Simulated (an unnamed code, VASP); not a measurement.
One calculation of AlW16, two programs

```xyz
17
Lattice="6.3200 0.0000 0.0000 0.0000 6.3200 0.0000 0.0000 0.0000 6.3200" Properties=species:S:1:pos:R:3 pbc="T T T"
W     0.0537   -0.0724   -0.0273
W     3.2174   -0.0222   -0.0212
W    -0.5258    2.7635    0.3516
W     0.0358    0.0022    3.1101
W     1.6158    1.5896    1.5233
W     3.2907    3.1289   -0.0158
W     3.2568    0.0396    3.0732
W     4.6616    1.3913    1.7215
W     0.0542    3.1409    3.1851
W     1.6314    4.7332    1.5636
W     1.6320    1.5479    4.6993
W     3.2163    3.1349    3.1358
W     4.7640    4.7645    1.6128
W     4.7648    1.5011    4.6688
W     1.8925    5.0653    4.3696
W     4.8574    4.7093    4.7241
Al    1.0556    3.7071   -0.5976
```

Alike in both runs: functional PBE; k mesh 3 × 3 × 3; occupations gaussian, width 0.15 eV; no spin polarisation.

The unnamed code relaxed the structure, and its values are those at the end. VASP's run is a single point on that final structure, the one shown.

|  | VASP | unnamed code |
| --- | --- | --- |
| version | VASP 6.6.1 | unnamed code |
| potentials or method | VASP PAW PBE potentials, release 64 (W_sv, Al) | scalar-relativistic, plane waves, PAW |
| plane-wave cutoff (eV) | 520 | 420 |
| valence electrons in the cell | 227 | 227 |

The unnamed code gave:

```
rms of the force components (eV/Å) : 0.007
```

Question: Estimate VASP's values.

Answer: rms of the force components (eV/Å): 0.063.

Neither program's run includes spin-orbit coupling.

How long it took:

|  | unnamed code | VASP |
| --- | --- | --- |
| wall time | 110 s | not given |
| run on | 4 threads | 1 core |
| processor | Arm Neoverse V2 | Intel Xeon Platinum 8375C (Ice Lake) |
| launch command | `dft run input.yaml --threads 4 --pin off --max-ram 10240MiB --backend cpu --events-out ev --progress --plain --runs-dir out` | `mpirun -np 1 vasp_std > vasp.out` |

Each time is that of a single run on a shared host, so it is rough. The unnamed code's time covers its whole relaxation, of 11 steps. The unnamed code was a development build. These times show the scale of the cost.
